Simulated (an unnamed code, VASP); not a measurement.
## CdTe in VASP and in the unnamed code

```
Cd Te
1.0
     0.05192    3.24852    3.24852
     3.24852    0.05192    3.24852
     3.24852    3.24852    0.05192
Cd Te
1 1
Direct
  0.00163 0.00163 0.00163
  0.24837 0.24837 0.24837
```

Change from the starting cell: strained cell.

Alike in both runs: functional PBEsol; k mesh 6 × 6 × 6; occupations gaussian, width 0.02 eV; no spin polarisation.

The unnamed code relaxed the structure, and its values are those at the end. VASP's run is a single point on that final structure, the one shown.

```csv
,VASP,unnamed code
version,VASP 6.6.1,unnamed code
potentials or method,"VASP PAW PBE potentials, release 64 (Cd, Te), cutoff 500 eV","scalar-relativistic, plane waves, PAW"
valence electrons in the cell,18,36
```

|  | VASP | unnamed code | unnamed code less VASP |
| --- | --- | --- | --- |
| gap on the k mesh at the Fermi level (eV) | 0.66 | 0.65 | -0.004 |
| least direct gap on the mesh (eV) | 0.66 | 0.65 | -0.004 |
| pressure (GPa) | 1.1 | 0.9 | -0.17 |

VASP's potentials were made for PBE, not for PBEsol, and the unnamed code warns of the same on its side. VASP's potentials hold 18 valence electrons a cell and the unnamed code's 36, so a difference there can come from the potentials and not from the codes. The unnamed code's warnings: stress scf threshold loose.

Spin-orbit coupling is off throughout.

Run times:

- unnamed code: 8.8 s of wall time on 4 threads of an Intel Xeon Platinum 8375C (Ice Lake), started by `dft run input.yaml --threads 4 --pin off --max-ram 10240MiB --backend cpu --events-out ev --progress --plain --runs-dir out`.

Each run was timed once on a host shared with other jobs, which can slow it. The unnamed code's time covers its whole relaxation, of 4 steps. The unnamed code was a development build.
